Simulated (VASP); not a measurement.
# GaN (Cm) in VASP: notebook

Runs on GaN. Level: PBE. Tasks: single point.

All numbers are computed with VASP 6.6.1; they aren't measurements. Logs are shortened: lines on timing, memory, paths and dates and some standing lists are left out, and cuts for length are marked.

### Step 1. The cell of the first run

The structure is monoclinic, space group Cm (No. 8). The conventional cell has a = 5.520 Å, b = 3.187 Å, c = 3.187 Å, α = 90.00°, β = 125.26°, γ = 90.00°. Ga (site symmetry m) has 4 N at 1.74 to 2.05 Å within 2.3 Å. Within 2.3 Å of N (site symmetry m) lie 4 Ga at 1.74 to 2.05 Å.

### Step 2. Single point, PBE (atom 1 (Ga) moved by (-0.150, -0.150) A along [1 1 0] and z)

INCAR reads:

```
SYSTEM = GaN
ALGO = Normal
EDIFF = 1E-6
ENCUT = 520
GGA = PE
ISIF = 2
ISMEAR = 0
LASPH = .TRUE.
LCHARG = .TRUE.
LELF = .TRUE.
LREAL = .FALSE.
LVHAR = .TRUE.
LWAVE = .FALSE.
NBANDS = 16
NELM = 60
PREC = Accurate
SIGMA = 0.05
```

KPOINTS reads:

```
k-points
0
G
  10 10 10
  0 0 0
```

POSCAR reads:

```
GaN
1.0
    0.0000000000      2.2535006075      2.2535006075
    2.2535006075      0.0000000000      2.2535006075
    2.2535006075      2.2535006075      0.0000000000
Ga N
1 1
Direct
   -0.0332815530     -0.0332815530     -0.0137856706
    0.7500000000      0.7500000000      0.7500000000
```

Potentials or basis: VASP PAW PBE potentials, release 64 (Ga_d, N).

Launch:

```
cat potpaw_PBE.64/Ga_d/POTCAR potpaw_PBE.64/N/POTCAR > POTCAR
mpirun -np 1 vasp_std > vasp.out
```

OUTCAR:

```text
SYSTEM = GaN
   EDIFF = 1E-6
   ENCUT = 520
   GGA = PE
   ISIF = 2
   ISMEAR = 0
   LASPH = .TRUE.
   LREAL = .FALSE.
   NELM = 60
   PREC = Accurate

 ion  position               nearest neighbor table
   1  0.967  0.967  0.986-   2 1.74   2 2.00   2 2.05   2 2.05
   2  0.750  0.750  0.750-   1 1.74   1 2.00   1 2.05   1 2.05

  LATTYP: Found a face centered cubic cell.
 ALAT       =     4.5070012150

  Lattice vectors:

 A1 = (   0.0000000000,   2.2535006075,   2.2535006075)
 A2 = (   2.2535006075,   0.0000000000,   2.2535006075)
 A3 = (   2.2535006075,   2.2535006075,   0.0000000000)

Analysis of symmetry for initial positions (statically):
=====================================================================
 Subroutine PRICEL returns:
 Original cell was already a primitive cell.

 Routine SETGRP: Setting up the symmetry group for a
 face centered cubic supercell.

 Subroutine GETGRP returns: Found  2 space group operations
 (whereof  2 operations were pure point group operations)
 out of a pool of 48 trial point group operations.

The static configuration has the point symmetry C_1h.

Analysis of symmetry for dynamics (positions and initial velocities):
=====================================================================
 Subroutine PRICEL returns:
 Original cell was already a primitive cell.

 Routine SETGRP: Setting up the symmetry group for a
 face centered cubic supercell.

 Subroutine GETGRP returns: Found  2 space group operations
 (whereof  2 operations were pure point group operations)
 out of a pool of 48 trial point group operations.

The dynamic configuration has the point symmetry C_1h.

 Subroutine INISYM returns: Found  2 space group operations
 (whereof  2 operations are pure point group operations),
 and found     1 'primitive' translations

----------------------------------------------------------------------------------------

                                     Primitive cell

  volume of cell :      22.8877

  direct lattice vectors                    reciprocal lattice vectors
     0.000000000  2.253500607  2.253500607    -0.221877020  0.221877020  0.221877020
     2.253500607  0.000000000  2.253500607     0.221877020 -0.221877020  0.221877020
     2.253500607  2.253500607  0.000000000     0.221877020  0.221877020 -0.221877020

  length of vectors
     3.186931122  3.186931122  3.186931122     0.384302272  0.384302272  0.384302272

  position of ions in fractional coordinates (direct lattice)
     0.966718447  0.966718447  0.986214329
     0.750000000  0.750000000  0.750000000

  ion indices of the primitive-cell ions
   primitive index   ion index
                 1           1
                 2           2

----------------------------------------------------------------------------------------

 KPOINTS: k-points

Automatic generation of k-mesh.
 Grid dimensions read from file:
 generate k-points for:   10   10   10

 Generating k-lattice:

  Cartesian coordinates                     Fractional coordinates (reciprocal lattice)
    -0.022187702  0.022187702  0.022187702     0.100000000  0.000000000  0.000000000
     0.022187702 -0.022187702  0.022187702     0.000000000  0.100000000  0.000000000
     0.022187702  0.022187702 -0.022187702     0.000000000  0.000000000  0.100000000

  Length of vectors
     0.038430227  0.038430227  0.038430227

  Shift w.r.t. Gamma in fractional coordinates (k-lattice)
     0.000000000  0.000000000  0.000000000

 Subroutine IBZKPT returns following result:
 ===========================================

 Found    282 irreducible k-points:

 Following reciprocal coordinates:
            Coordinates               Weight
  0.000000  0.000000  0.000000      1.000000
  0.100000  0.000000  0.000000      4.000000
  0.000000  0.000000  0.100000      2.000000
  0.100000  0.100000  0.100000      2.000000
  0.200000  0.000000  0.000000      4.000000
  0.000000  0.000000  0.200000      2.000000
[... 16 lines left out ...]
  0.200000  0.100000  0.200000      4.000000
  0.100000 -0.100000 -0.100000      4.000000
 [... further k-points ...]
   k-points           NKPTS =    282   k-points in BZ     NKDIM =    282   number of bands    NBANDS=     16
   number of dos      NEDOS =    301   number of ions     NIONS =      2
   total plane-waves  NPLWV =  13824
   dimension x,y,z NGX =    24 NGY =   24 NGZ =   24
   dimension x,y,z NGXF=    48 NGYF=   48 NGZF=   48
   ions per type =               1   1
   NGX,Y,Z   is equivalent  to a cutoff of  12.52, 12.52, 12.52 a.u.
   NGXF,Y,Z  is equivalent  to a cutoff of  25.04, 25.04, 25.04 a.u.
 SYSTEM =  GaN
   PREC   = accura    normal or accurate (medium, high low for compatibility)
   ISTART =      0    job   : 0-new  1-cont  2-samecut
   ICHARG =      2    charge: 1-file 2-atom 10-const
   ISPIN  =      1    spin polarized calculation?
   LNONCOLLINEAR =      F non collinear calculations
   LSORBIT =      F    spin-orbit coupling
   LASPH  =      T    aspherical Exc in radial PAW
   ENCUT  =  520.0 eV  38.22 Ry    6.18 a.u.   5.93  5.93  5.93*2*pi/ulx,y,z
   NELM   =     60;   NELMIN=  2; NELMDL= -5     # of ELM steps
   EDIFF  = 0.1E-05   stopping-criterion for ELM
   LREAL  =      F    real-space projection
   EDIFFG = 0.1E-04   stopping-criterion for IOM
   NSW    =      0    number of steps for IOM
   IBRION =     -1    ionic relax: 0-MD 1-quasi-New 2-CG
   NFREE  =      0    steps in history (QN), initial steepest desc. (CG)
   ISIF   =      2    stress and relaxation
   ISYM   =      2    0-nonsym 1-usesym 2-fastsym
   POTIM  = 0.5000    time-step for ionic-motion
   TEBEG  =    0.0;   TEEND  =   0.0 temperature during run
   PSTRESS=    0.0 pullay stress
   NELECT =      18.0000    total number of electrons
   NUPDOWN=      -1.0000    fix difference up-down
   EMIN   =  10.00;   EMAX   =-10.00  energy-range for DOS
   EFERMI =   0.00;   METHOD = LEGACY
   ISMEAR =     0;   SIGMA  =   0.05  broadening in eV -4-tet -1-fermi 0-gaus
   EFERMI_NEDOS =   21; number of points for ismear=-14 and -15
   IALGO  =     38    algorithm
   IMIX   =      4    mixing-type and parameters
     AMIX     =   0.40;   BMIX     =  1.00
     AMIX_MAG =   1.60;   BMIX_MAG =  1.00
  volume/ion in A,a.u.               =      11.44        77.23
  Fermi-wavevector in a.u.,A,eV,Ry     =   1.511117  2.855596 31.068543  2.283473
  Thomas-Fermi vector in A             =   2.621216
   LORBIT       =      0    0 simple, 1 ext, 2 COOP (PROOUT), +10 PAW based schemes
   GGA     = PE    functional components
   LHFCALC =     F    Hartree Fock is set to
   AEXX    =    0.0000 exact exchange contribution
   IVDW    =     0    specifies the selected vdW correction
   LEPSILON=     F    determine dielectric tensor
   LRPA    =     F    only Hartree local field effects (RPA)
 non-spin polarized calculation
 Gauss-broadening in eV      SIGMA  =   0.05
  energy-cutoff  :      520.00
  volume of cell :       22.89
 maximum number of plane-waves:       636
   NGX = 11   NGY = 11   NGZ = 11

 number of electron      18.0000001 magnetization

 Free energy of the ion-electron system (eV)
  ---------------------------------------------------
  ext. energy  EPLUGINS =         0.00000000
  ---------------------------------------------------
  free energy    TOTEN  =       -11.75945090 eV

  energy without entropy =      -11.75945090  energy(sigma->0) =      -11.75945090

 E-fermi :   5.7163     XC(G=0): -11.6636

 val. band max:        5.5192989137   @ k =   0.0000   0.0000   0.0000
 cond. band min:       7.0147360840   @ k =   0.0000   0.0000   0.0000
 fundamental gap:      1.4954371703
 Fermi energy:         5.7162773923

 k-point     1 :       0.0000    0.0000    0.0000
  band No.  band energies     occupation
      1     -10.8661      2.00000
      2      -8.2438      2.00000
      3      -8.2061      2.00000
      4      -8.1952      2.00000
      5      -7.9436      2.00000
      6      -7.9371      2.00000
[... 8 lines left out ...]
     15      23.7515      0.00000
     16      23.9246      0.00000

 k-point     2 :       0.1000    0.0000    0.0000
  band No.  band energies     occupation
      1     -10.7672      2.00000
      2      -8.2590      2.00000
      3      -8.2055      2.00000
      4      -8.1096      2.00000
      5      -7.9448      2.00000
      6      -7.9377      2.00000
[... 8 lines left out ...]
     15      22.8200      0.00000
     16      23.0614      0.00000

 k-point     3 :       0.0000    0.0000    0.1000
  band No.  band energies     occupation
      1     -10.7632      2.00000
      2      -8.2637      2.00000
      3      -8.1967      2.00000
      4      -8.1148      2.00000
      5      -7.9439      2.00000
      6      -7.9389      2.00000
[... 8 lines left out ...]
     15      22.7197      0.00000
     16      23.0417      0.00000

 k-point     4 :       0.1000    0.1000    0.1000
  band No.  band energies     occupation
      1     -10.7490      2.00000
      2      -8.2202      2.00000
      3      -8.1895      2.00000
      4      -8.1639      2.00000
      5      -7.9449      2.00000
      6      -7.9390      2.00000
[... 8 lines left out ...]
     15      22.5698      0.00000
     16      22.9120      0.00000

 k-point     5 :       0.2000    0.0000    0.0000
  band No.  band energies     occupation
      1     -10.5176      2.00000
      2      -8.2579      2.00000
      3      -8.1868      2.00000
      4      -7.9450      2.00000
      5      -7.9392      2.00000
      6      -7.8893      2.00000
[... 8 lines left out ...]
     15      22.1925      0.00000
     16      22.3386      0.00000

 k-point     6 :       0.0000    0.0000    0.2000
  band No.  band energies     occupation
      1     -10.5022      2.00000
      2      -8.2616      2.00000
      3      -8.1767      2.00000
      4      -7.9510      2.00000
      5      -7.9384      2.00000
      6      -7.8950      2.00000
[... 8 lines left out ...]
     15      22.1258      0.00000
     16      22.2477      0.00000

 k-point     7 :       0.2000    0.2000    0.2000
  band No.  band energies     occupation
      1     -10.4498      2.00000
      2      -8.1657      2.00000
      3      -8.1518      2.00000
      4      -8.0199      2.00000
      5      -7.9402      2.00000
      6      -7.9373      2.00000
[... 8 lines left out ...]
     15      21.6671      0.00000
     16      21.8103      0.00000

 k-point     8 :       0.3000    0.0000    0.0000
  band No.  band energies     occupation
      1     -10.2443      2.00000
      2      -8.2408      2.00000
      3      -8.1737      2.00000
      4      -7.9316      2.00000
      5      -7.9264      2.00000
      6      -7.4784      2.00000
[... 8 lines left out ...]
     15      22.6463      0.00000
     16      23.0744      0.00000

 k-point     9 :       0.0000    0.0000    0.3000
  band No.  band energies     occupation
      1     -10.2148      2.00000
      2      -8.2396      2.00000
      3      -8.1635      2.00000
      4      -7.9339      2.00000
      5      -7.9258      2.00000
      6      -7.4926      2.00000
[... 8 lines left out ...]
     15      22.5311      0.00000
     16      22.9797      0.00000
[... 172 lines left out ...]
 k-point    19 :       0.2000    0.1000    0.0000
  band No.  band energies     occupation
      1     -10.5276      2.00000
      2      -8.2423      2.00000
      3      -8.1651      2.00000
      4      -8.0087      2.00000
      5      -7.9237      2.00000
      6      -7.9079      2.00000
[... 8 lines left out ...]
     15      23.6401      0.00000
     16      24.1186      0.00000

 k-point    20 :       0.0000    0.2000    0.1000
  band No.  band energies     occupation
      1     -10.5246      2.00000
      2      -8.2455      2.00000
      3      -8.1745      2.00000
      4      -8.0015      2.00000
      5      -7.9268      2.00000
      6      -7.9039      2.00000
[... 8 lines left out ...]
     15      23.6857      0.00000
     16      24.1428      0.00000

 k-point    21 :       0.1000    0.0000    0.2000
  band No.  band energies     occupation
      1     -10.5139      2.00000
      2      -8.2478      2.00000
      3      -8.1643      2.00000
      4      -8.0023      2.00000
      5      -7.9322      2.00000
      6      -7.9083      2.00000
[... 8 lines left out ...]
     15      23.6886      0.00000
     16      24.0285      0.00000

 k-point    22 :       0.1000    0.1000   -0.1000
  band No.  band energies     occupation
      1     -10.5331      2.00000
      2      -8.2772      2.00000
      3      -8.1581      2.00000
      4      -8.0089      2.00000
      5      -7.9228      2.00000
      6      -7.8862      2.00000
[... 8 lines left out ...]
     15      23.9399      0.00000
     16      24.1466      0.00000

 k-point    23 :       0.2000    0.1000    0.2000
  band No.  band energies     occupation
      1     -10.4880      2.00000
      2      -8.1972      2.00000
      3      -8.1490      2.00000
      4      -8.0406      2.00000
      5      -7.9415      2.00000
      6      -7.9227      2.00000
[... 8 lines left out ...]
     15      23.5523      0.00000
     16      24.0027      0.00000

 k-point    24 :       0.1000   -0.1000   -0.1000
  band No.  band energies     occupation
      1     -10.5347      2.00000
      2      -8.2793      2.00000
      3      -8.1677      2.00000
      4      -7.9990      2.00000
      5      -7.9273      2.00000
      6      -7.8826      2.00000
[... 8 lines left out ...]
     15      23.8768      0.00000
     16      24.2420      0.00000

 [... further k-points ...]

------------------------ aborting loop because EDIFF is reached ----------------------------------------

  FORCE on cell =-STRESS in cart. coord.  units (eV):
  Direction    XX          YY          ZZ          XY          YZ          ZX
  --------------------------------------------------------------------------------------
  -------------------------------------------------------------------------------------
  Total        1.6715840      1.6715840      1.4322918      1.8844606      1.6577060      1.6577072
  in kB      117.0134434    117.0134434    100.2626187    131.9151325    116.0419620    116.0420427
  external PRESSURE =     111.4298352 kB  Pullay stress =       0.0000000 kB

 VOLUME and BASIS-vectors are now :
 -----------------------------------------------------------------------------
  energy-cutoff  :      520.00
  volume of cell :       22.89
      direct lattice vectors                 reciprocal lattice vectors
     0.000000000  2.253500607  2.253500607    -0.221877020  0.221877020  0.221877020
     2.253500607  0.000000000  2.253500607     0.221877020 -0.221877020  0.221877020
     2.253500607  2.253500607  0.000000000     0.221877020  0.221877020 -0.221877020

 POSITION                                       TOTAL-FORCE (eV/Angst)
 -----------------------------------------------------------------------------------
      4.40094      4.40094      4.35700         2.380134      2.380134      2.616210
      3.38025      3.38025      3.38025        -2.380134     -2.380134     -2.616210
 -----------------------------------------------------------------------------------
    total drift:                               -0.000048     -0.000048     -0.000092

  FREE ENERGIE OF THE ION-ELECTRON SYSTEM (eV)
  ---------------------------------------------------
  free  energy   TOTEN  =       -11.7594509042 eV

  energy  without entropy=      -11.7594509042  energy(sigma->0) =      -11.75945090
```

Run time: 87 s. Hardware: 1 thread of AMD EPYC 7R13 (Zen 3), shared host; peak memory 0.19 GiB.

What came out:

* Free energy: -11.7595 eV
* Pressure: 11.1 GPa
* Largest force: 4.263 eV/Å
* Band gap on the k mesh: 1.50 eV, direct

Forces in eV/Å, atoms in the order of the input:
```
Ga   2.380  2.380  2.616
N   -2.380 -2.380 -2.616
```

Caveat: the cell differs from its parent crystal (atom 1 (Ga) moved by (-0.150, -0.150) A along [1 1 0] and z); forces of over 1 eV/Å act on the atoms, so gaps and moduli don't describe the material at rest.

### Step 3. Single point, PBE (atom 1 (Ga) moved by (-0.300, -0.300) A along [1 1 0] and z)

INCAR reads:

```
ALGO = Normal
EDIFF = 1E-6
ENCUT = 520
GGA = PE
ISIF = 2
ISMEAR = 0
LASPH = True
LCHARG = False
LREAL = False
LWAVE = False
NBANDS = 16
NELM = 100
PREC = Accurate
SIGMA = 0.05
```

KPOINTS reads:

```
k-points
0
Gamma
  10 10 10
```

Edit POSCAR of step 2 so:

```diff
@@ -8,3 +8,3 @@
 Direct
-   -0.0332815530     -0.0332815530     -0.0137856706
+   -0.0665631061     -0.0665631061     -0.0275713413
     0.7500000000      0.7500000000      0.7500000000
```

Potentials or basis: VASP PAW PBE potentials, release 64 (Ga_d, N).

Launch:

```
cat potpaw_PBE.64/Ga_d/POTCAR potpaw_PBE.64/N/POTCAR > POTCAR
mpirun -np 1 vasp_std > vasp.out
```

Wall time 1.9 min (1 thread of Intel Xeon 8259CL, shared host); peak memory 0.22 GiB.

The run converged. Its results:

```
Free energy            : -9.9486 eV
Pressure               : 38.8 GPa
Largest force          : 14.589 eV/Å
Band gap on the k mesh : 1.43 eV, direct
```

Forces in eV/Å, atoms in the order of the input:
```
Ga   8.591  8.591  8.077
N   -8.591 -8.591 -8.077
```

Stress tensor (GPa, compression positive):
```
42.01 44.83 41.23
44.83 42.01 41.23
41.23 41.23 32.41
```

Levels at points of the mesh, in eV from the valence-band top:
| k point | band 5 | band 6 | band 7 | band 8 | band 9 | band 10 | band 11 | band 12 | band 13 | band 14 |
| --- | --- | --- | --- | --- | --- | --- | --- | --- | --- | --- |
| (0.00, 0.00, 0.00) | -13.87 | -13.84 | -1.38 | -0.03 | 0.00 | 1.43 | 9.77 | 9.95 | 11.90 | 16.64 |
| (0.50, 0.00, 0.00) | -13.79 | -12.11 | -6.82 | -2.02 | -0.36 | 3.77 | 8.00 | 8.29 | 12.05 | 14.55 |
| (0.00, 0.00, 0.50) | -13.79 | -12.16 | -7.10 | -1.90 | -0.32 | 3.80 | 8.11 | 8.20 | 12.32 | 14.47 |
| (0.50, 0.50, 0.50) | -13.81 | -12.13 | -8.35 | -1.57 | -1.25 | 5.09 | 8.30 | 10.36 | 11.14 | 14.74 |
| (0.50, 0.50, 0.00) | -13.79 | -11.65 | -6.35 | -2.92 | -2.82 | 2.59 | 6.18 | 10.81 | 12.99 | 14.94 |
| (0.00, 0.50, 0.50) | -13.79 | -11.77 | -6.50 | -2.91 | -2.56 | 2.52 | 5.94 | 10.82 | 13.16 | 14.98 |

Caveat: the cell differs from its parent crystal (atom 1 (Ga) moved by (-0.300, -0.300) A along [1 1 0] and z); forces of over 1 eV/Å act on the atoms, so gaps and moduli don't describe the material at rest.

[end of part 1 of 2]
